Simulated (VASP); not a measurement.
# Pb (Fm-3m) in VASP: relaxation of cell and atoms with LDA

Aim: the relaxation of cell and atoms of Pb with LDA.

All numbers are computed with VASP 6.6.1; they aren't measurements. Logs are shortened: lines on timing, memory, paths and dates and some standing lists are left out, and cuts for length are marked.

## Step 1: The cell of the first run

The structure is cubic, space group Fm-3m (No. 225). Conventional cell: a = 4.950 Å, b = 4.950 Å, c = 4.950 Å, α = 90.00°, β = 90.00°, γ = 90.00°. Within 4.6 Å of Pb (site symmetry m-3m) lie 12 Pb at 3.50 Å.

## Step 2: Relaxation of cell and atoms, LDA

Contents of INCAR:

```
PREC = Accurate
ENCUT = 500
EDIFF = 1E-7
ISMEAR = 1
SIGMA = 0.1
LREAL = False
LASPH = True
NELM = 120
ALGO = Normal
ISIF = 3
LWAVE = False
LCHARG = False
GGA = CA
IBRION = 2
NSW = 80
EDIFFG = -0.03
GGA_COMPAT = False
NELMIN = 4
```

Contents of KPOINTS:

```
Automatic mesh
0
Gamma
  14 14 14
```

Contents of POSCAR:

```
Pb
1.0
    0.0000000000      2.4750200000      2.4750200000
    2.4750200000      0.0000000000      2.4750200000
    2.4750200000      2.4750200000      0.0000000000
Pb
1
Direct
    0.0000000000      0.0000000000      0.0000000000
```

Potentials or basis: VASP PAW LDA potentials, release 64 (Pb_d).

On the command line:

```
$ cat potpaw_LDA.64/Pb_d/POTCAR > POTCAR
$ mpirun -np 1 vasp_std > vasp.out
```

OUTCAR:

```text
PREC = Accurate
   ENCUT = 500
   EDIFF = 1E-7
   ISMEAR = 1
   LREAL = False
   LASPH = True
   NELM = 120
   ISIF = 3
   GGA = CA
   IBRION = 2
   NSW = 80
   EDIFFG = -0.03
   NELMIN = 4

 ion  position               nearest neighbor table
   1  0.000  0.000  0.000-

  LATTYP: Found a face centered cubic cell.
 ALAT       =     4.9500400000

  Lattice vectors:

 A1 = (   0.0000000000,   2.4750200000,   2.4750200000)
 A2 = (   2.4750200000,   0.0000000000,   2.4750200000)
 A3 = (   2.4750200000,   2.4750200000,   0.0000000000)

Analysis of symmetry for initial positions (statically):
=====================================================================
 Subroutine PRICEL returns:
 Original cell was already a primitive cell.

 Routine SETGRP: Setting up the symmetry group for a
 face centered cubic supercell.

 Subroutine GETGRP returns: Found 48 space group operations
 (whereof 48 operations were pure point group operations)
 out of a pool of 48 trial point group operations.

The static configuration has the point symmetry O_h .

Analysis of symmetry for dynamics (positions and initial velocities):
=====================================================================
 Subroutine PRICEL returns:
 Original cell was already a primitive cell.

 Routine SETGRP: Setting up the symmetry group for a
 face centered cubic supercell.

 Subroutine GETGRP returns: Found 48 space group operations
 (whereof 48 operations were pure point group operations)
 out of a pool of 48 trial point group operations.

The dynamic configuration has the point symmetry O_h .

 Subroutine INISYM returns: Found 48 space group operations
 (whereof 48 operations are pure point group operations),
 and found     1 'primitive' translations

----------------------------------------------------------------------------------------

                                     Primitive cell

  volume of cell :      30.3226

  direct lattice vectors                    reciprocal lattice vectors
     0.000000000  2.475020000  2.475020000    -0.202018570  0.202018570  0.202018570
     2.475020000  0.000000000  2.475020000     0.202018570 -0.202018570  0.202018570
[... 92 lines left out ...]
   TEBEG  =    0.0;   TEEND  =   0.0 temperature during run
   PSTRESS=    0.0 pullay stress
   NELECT =      14.0000    total number of electrons
   NUPDOWN=      -1.0000    fix difference up-down
   EMIN   =  10.00;   EMAX   =-10.00  energy-range for DOS
   EFERMI =   0.00;   METHOD = LEGACY
   ISMEAR =     1;   SIGMA  =   0.10  broadening in eV -4-tet -1-fermi 0-gaus
   EFERMI_NEDOS =   21; number of points for ismear=-14 and -15
   IALGO  =     38    algorithm
   IMIX   =      4    mixing-type and parameters
     AMIX     =   0.40;   BMIX     =  1.00
     AMIX_MAG =   1.60;   BMIX_MAG =  1.00
  volume/ion in A,a.u.               =      30.32       204.63
  Fermi-wavevector in a.u.,A,eV,Ry     =   1.265306  2.391081 21.782907  1.600999
  Thomas-Fermi vector in A             =   2.398566
   LORBIT       =      0    0 simple, 1 ext, 2 COOP (PROOUT), +10 PAW based schemes
   GGA     = CA    functional components
   LHFCALC =     F    Hartree Fock is set to
   AEXX    =    0.0000 exact exchange contribution
   IVDW    =     0    specifies the selected vdW correction
   LEPSILON=     F    determine dielectric tensor
   LRPA    =     F    only Hartree local field effects (RPA)
 conjugate gradient relaxation of ions
 non-spin polarized calculation
 Methfessel and Paxton  Order N= 1 SIGMA  =   0.10
  energy-cutoff  :      500.00
  volume of cell :       30.32
 maximum number of plane-waves:       785
 NGX is ok and might be reduce to    28

--------------------------------------- Ionic step        1  -------------------------------------------

 number of electron      13.9999999 magnetization

 Free energy of the ion-electron system (eV)
  ---------------------------------------------------
  ext. energy  EPLUGINS =         0.00000000
  ---------------------------------------------------
  free energy    TOTEN  =        -4.24984465 eV

  energy without entropy =       -4.24982154  energy(sigma->0) =       -4.24983695

------------------------ aborting loop because EDIFF is reached ----------------------------------------

  FORCE on cell =-STRESS in cart. coord.  units (eV):
  Direction    XX          YY          ZZ          XY          YZ          ZX
  --------------------------------------------------------------------------------------
  -------------------------------------------------------------------------------------
  Total       -0.3660102     -0.3660102     -0.3660102     -0.0000000     -0.0000000      0.0000000
  in kB      -19.3391599    -19.3391599    -19.3391599     -0.0000000     -0.0000000      0.0000000
  external PRESSURE =     -19.3391599 kB  Pullay stress =       0.0000000 kB
[... 57 lines left out ...]
--------------------------------------- Ionic step        3  -------------------------------------------

 number of electron      13.9999999 magnetization

 Free energy of the ion-electron system (eV)
  ---------------------------------------------------
  ext. energy  EPLUGINS =         0.00000000
  ---------------------------------------------------
  free energy    TOTEN  =        -4.25743331 eV

  energy without entropy =       -4.25772867  energy(sigma->0) =       -4.25753176

 E-fermi :   7.5302     XC(G=0): -10.6502

 val. band max:        7.5040475359   @ k =  -0.2857   0.2857   0.0714
 cond. band min:       7.5695764933   @ k =   0.3571   0.2143   0.0000
 fundamental gap:      0.0655289574
 Fermi energy:         7.5301508316

 k-point     1 :       0.0000    0.0000    0.0000
  band No.  band energies     occupation
      1      -9.5667      2.00000
      2      -9.5667      2.00000
      3      -9.5667      2.00000
      4      -9.4051      2.00000
      5      -9.4051      2.00000
      6      -4.5740      2.00000
      7      15.1462      0.00000
      8      15.1462      0.00000
      9      15.1462      0.00000
     10      17.3212      0.00000
     11      19.4626      0.00000
[... 309 lines left out ...]
 k-point    24 :       0.2857    0.1429    0.0000
  band No.  band energies     occupation
      1      -9.6151      2.00000
      2      -9.5009      2.00000
      3      -9.4686      2.00000
      4      -9.4218      2.00000
      5      -9.3269      2.00000
      6      -3.0752      2.00000
      7       8.8077     -0.00000
      8      12.3363      0.00000
      9      12.6524      0.00000
     10      16.0744      0.00000
     11      17.7305      0.00000

 [... further k-points ...]
[... 5 lines left out ...]
  --------------------------------------------------------------------------------------
  -------------------------------------------------------------------------------------
  Total        0.0000256      0.0000256      0.0000256      0.0000000      0.0000000      0.0000000
  in kB        0.0014104      0.0014104      0.0014104      0.0000000      0.0000000      0.0000000
  external PRESSURE =       0.0014104 kB  Pullay stress =       0.0000000 kB
[... 16 lines left out ...]
  FREE ENERGIE OF THE ION-ELECTRON SYSTEM (eV)
  ---------------------------------------------------
  free  energy   TOTEN  =        -4.2574333116 eV

  energy  without entropy=       -4.2577286675  energy(sigma->0) =       -4.25753176

 reached required accuracy - stopping structural energy minimisation
```

CONTCAR:

```text
Pb
   1.00000000000000
    -0.0000000000000000    2.4418028376134129    2.4418028376134129
     2.4418028376134129   -0.0000000000000000    2.4418028376134129
     2.4418028376134129    2.4418028376134129   -0.0000000000000000
  Pb
     1
Direct
     0.0000000000000000    0.0000000000000000    0.0000000000000000

  0.00000000E+00  0.00000000E+00  0.00000000E+00
```

It took 79 s on 1 thread of Intel Xeon 8481C, shared host; peak memory 0.17 GiB.

What came out:

- Free energy: -4.2574 eV
- Relaxed volume: 29.12 Å³/atom
- Relaxed cell: a = 3.453 Å, b = 3.453 Å, c = 3.453 Å, α = 60.00°, β = 60.00°, γ = 60.00°
- Space group after relaxing (to 0.1 Å): Fm-3m (No. 225)
- Energy gained by relaxing: 7.6 meV/atom
- Ionic steps: 3
- Pressure after relaxing: 0.0 GPa
- Band gap on the k mesh: zero (bands 7 and 8 overlap by 9.31 eV)

The path:
| step | energy change (eV) | largest force (eV/Å) | pressure (GPa) | volume (Å³) |
| --- | --- | --- | --- | --- |
| 1 | 0.0000 | 0.0000 | -1.93 | 30.32 |
| 2 | -0.0068 | 0.0000 | 0.71 | 28.74 |
| 3 | -0.0076 | 0.0000 | 0.00 | 29.12 |

Final structure:
```cif
data_structure
_symmetry_space_group_name_H-M 'P 1'
_symmetry_Int_Tables_number 1
_cell_length_a 3.4532
_cell_length_b 3.4532
_cell_length_c 3.4532
_cell_angle_alpha 60.000
_cell_angle_beta 60.000
_cell_angle_gamma 60.000
_cell_volume 29.12
loop_
_atom_site_label
_atom_site_type_symbol
_atom_site_fract_x
_atom_site_fract_y
_atom_site_fract_z
_atom_site_occupancy
Pb1 Pb 0.00000 0.00000 0.00000 1
```

Levels at points of the mesh, in eV from the Fermi level:
```csv
k point,band 5,band 6,band 7,band 8,band 9,band 10
"(0.00, 0.00, 0.00)",-16.94,-12.10,7.62,7.62,7.62,9.79
"(0.50, 0.00, 0.00)",-16.78,-8.24,-4.46,5.69,5.69,9.27
"(0.50, 0.50, 0.00)",-16.74,-6.74,-3.49,2.00,2.00,5.54
```

Caveat: spin-orbit coupling is left out, which moves the levels of the heavy elements. LDA usually gives volumes a few per cent too small.

The gap in the log of VASP goes by the Fermi energy; the results here count the filled bands.